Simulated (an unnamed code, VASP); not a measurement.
Sb in VASP and in the unnamed code

```
Sb
1.0
     3.36900    0.00000    0.00000
    -1.68450    2.91764    0.00000
     0.00000    0.00000    5.17010
Sb
2
Direct
  0.33333 0.66667 0.25000
  0.66667 0.33333 0.75000
```

Change from the starting cell: strain +0.000 along x and y, -0.030 along z, atoms carried along.

Alike in both runs: task single point; functional PBE; dispersion D3(BJ); k mesh 18 × 18 × 10; occupations gaussian, width 0.15 eV; no spin polarisation.

|  | VASP | unnamed code |
| --- | --- | --- |
| version | VASP 6.6.1 | unnamed code |
| potentials or method | VASP PAW PBE potentials, release 64 (Sb) | scalar-relativistic, plane waves, PAW |
| plane-wave cutoff (eV) | 520 | 420 |
| valence electrons in the cell | 10 | 30 |

```csv
,VASP,unnamed code,unnamed code less VASP
gap on the k mesh at the Fermi level (eV),none,none,-
pressure (GPa),1.8,2.0,+0.14
```

A gap of «none» marks a metal or a gap that the smearing closes. VASP's potentials hold 10 valence electrons a cell and the unnamed code's 30, so a difference there can come from the potentials and not from the codes.

Spin-orbit coupling is off throughout.
